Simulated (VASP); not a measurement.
Wanted: the native input for a VASP 6.6.1 run.

| Quantity | Value |
| --- | --- |
| Task | single point |
| Functional | PBE |
| Potentials or basis | VASP PAW PBE potentials, release 64 (Si, O) |
| Cutoff | 520 eV |
| k mesh | 2 × 2 × 1 |
| Occupations | fermi-dirac, width 0.05 eV |
| Spin | no spin polarisation |
| Dipole correction | no |
| Further INCAR settings | LREAL = Auto; ALGO = Normal; EDIFF = 1e-07; NBANDS = 82 |

The structure of SiO2 lies in POSCAR:

```
SiO2
1.0
    5.9206050000      0.0000000000      0.0000000000
    0.0000000000      5.3368000000      0.0000000000
    0.0000000000      0.0000000000     17.7714160000
Si O
8 16
Direct
    0.0000000000      0.0000000000      0.0562701363
    0.4999995777      0.2500000000      0.0562701363
    0.5241694050      0.0023234897      0.2532550023
    0.0009627394      0.2658709339      0.2367622254
    0.0000000000      0.5000000000      0.0562701363
    0.4999995777      0.7500000000      0.0562701363
    0.5003880516      0.5144281217      0.2411794311
    0.0183089397      0.7437415680      0.2235387433
    1.0149638424     -0.0284627492      0.1535668289
    0.1941017852      0.2500000000      0.0562701363
    0.4893081028      0.0120296807      0.1107621362
    0.8058973703      0.2500000000      0.0562701363
    0.5418027381     -0.1117148853      0.3404005623
    0.6978509798      0.2721106281      0.2208602849
    0.0228017238     -0.0099497826      0.2957333282
    0.3155251870      0.2473392295      0.2426987247
    1.0443358407      0.5037663019      0.1571962527
    0.1941017852      0.7500000000      0.0562701363
    0.5358405095      0.5154961775      0.1125740346
    0.8058973703      0.7500000000      0.0562701363
    0.5531698196      0.6047631539      0.3353756392
    0.6930372825      0.7536913506      0.2206858474
   -0.0168563855      0.5098935692      0.2864487557
    0.2988545934      0.7430670064      0.2330990395
```

The input as run:

INCAR

```
SYSTEM = SiO2
  ALGO = Normal
  EDIFF = 1E-7
  ENCUT = 520
  GGA = PE
  ISIF = 2
  ISMEAR = -1
  LASPH = .True.
  LCHARG = .False.
  LREAL = Auto
  LWAVE = .False.
  NBANDS = 82
  NELM = 80
  PREC = Accurate
  SIGMA = 0.05
```

KPOINTS

```
k-points
0
Gamma
  2 2 1
  0 0 0
```

Potentials or basis: VASP PAW PBE potentials, release 64 (Si, O).

Launch:

```sh
$ cat potpaw_PBE.64/Si/POTCAR potpaw_PBE.64/O/POTCAR > POTCAR
$ mpirun -np 1 vasp_std > vasp.out
```

Results of the run:

The largest force is 6.347 eV/Å and the band gap on the k mesh is 0.05 eV (least direct gap 0.09 eV).

Caveat: the k points lie up to 0.59 Å⁻¹ apart; the atoms stand as in a frame of molecular dynamics; there is no dipole correction, which matters where the two faces differ; semilocal functionals underestimate gaps, and a narrow one can read as zero.

Run time: 10 min on 1 thread of Intel(R) Xeon(R) Platinum 8259CL CPU @ 2.50GHz (Skylake/Cascade Lake), on a shared host, peak memory 0.59 GiB.
